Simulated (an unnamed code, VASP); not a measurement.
## CaICl in VASP and in the unnamed code

```xyz
3
Lattice="4.1453 0.0000 0.0000 -2.0726 3.5899 0.0000 0.0000 0.0000 31.2118" Properties=species:S:1:pos:R:3 pbc="T T T"
Ca    0.0000    2.3933    9.1798
Cl    2.0726    1.1966   10.6794
I     2.0726    1.1966    7.1407
```

Alike in both runs: task single point; functional PBE0; k mesh 6 × 6 × 1; no spin polarisation.

|  | VASP | unnamed code |
| --- | --- | --- |
| version | VASP 6.6.1 | unnamed code |
| potentials or method | VASP PAW PBE potentials, release 64 (Ca_sv, Cl, I) | plane waves, PAW |
| plane-wave cutoff (eV) | 400 | 420 |
| occupations | gaussian, width 0.01 eV | fixed |
| valence electrons in the cell | 24 | 34 |

The unnamed code gave:

* gap on the k mesh at the Fermi level (eV): 4.77
* rms of the force components (eV/Å): 0.012

Q: Estimate VASP's values.

A: gap on the k mesh at the Fermi level (eV): 4.80; rms of the force components (eV/Å): 0.006.

Atom by atom the forces differ by 0.006 eV/Å (rms over components). VASP's potentials hold 24 valence electrons a cell and the unnamed code's 34, so a difference there can come from the potentials and not from the codes. The unnamed code's warnings: stress exchange threshold loose, stress scf threshold loose.

Neither program's run includes spin-orbit coupling.

Cost of the runs:

|  | VASP | unnamed code |
| --- | --- | --- |
| wall time | not given | 6.5 min |
| run on | 1 core | 4 threads |
| processor | Intel Xeon 8259CL | Intel Xeon at 2.5 GHz (Skylake/Cascade Lake) |
| launch command | `mpirun -np 1 vasp_std > vasp.out` | `dft run input.yaml --threads 4 --pin off --max-ram 5529MiB --backend cpu --events-out ev --progress --plain --runs-dir out` |

Each run was timed once on a host shared with other jobs, which can slow it. A run may also have computed things that aren't shown. The unnamed code was a development build.
